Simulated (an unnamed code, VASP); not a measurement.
**One calculation of BaTiO3, two programs**

```
Ba Ti O
1.0
     3.97232    0.00000    0.00000
     0.00000    3.97232    0.00000
     0.00000    0.00000    4.11238
Ba Ti O
1 1 3
Direct
  0.00000 0.00000 0.99261
  0.50000 0.50000 0.47453
  0.50000 0.50000 0.03157
  0.50000 0.00000 0.51464
  0.00000 0.50000 0.51464
```

Alike in both runs: functional r2SCAN; k mesh 8 × 8 × 8; occupations gaussian, width 0.02 eV; no spin polarisation.

The unnamed code relaxed the structure, and its values are those at the end. VASP's run is a single point on that final structure, the one shown.

|  | VASP | unnamed code |
| --- | --- | --- |
| version | VASP 6.6.1 | unnamed code |
| potentials or method | VASP PAW PBE potentials, release 64 (Ba_sv, Ti_sv, O) | scalar-relativistic, plane waves, PAW |
| plane-wave cutoff (eV) | 520 | 500 |
| valence electrons in the cell | 40 | 40 |

|  | VASP | unnamed code | unnamed code less VASP |
| --- | --- | --- | --- |
| gap on the k mesh at the Fermi level (eV) | 2.21 | 2.23 | +0.019 |
| least direct gap on the mesh (eV) | 2.71 | 2.70 | -0.011 |
| pressure (GPa) | 1.9 | 0.0 | -1.92 |
| rms of the force components (eV/Å) | 0.060 | 0.000 | -0.0595 |

VASP's potentials were made for PBE, not for r2SCAN.

Neither program's run includes spin-orbit coupling.

Run times:

|  | unnamed code | VASP |
| --- | --- | --- |
| wall time | 8.1 min | not given |
| run on | 1 thread | 1 core |
| processor | Intel Xeon at 2.5 GHz (Skylake/Cascade Lake) | Intel Xeon 8259CL |
| launch command | `dft run input.yaml --threads 1 --pin off --max-ram 2560MiB --backend cpu --events-out ev --progress --plain --runs-dir out` | `mpirun -np 1 vasp_std > vasp.out` |

Each time is that of a single run on a host shared with other jobs, which can slow it. The unnamed code's time covers its whole relaxation, of 9 steps. The unnamed code was a development build.
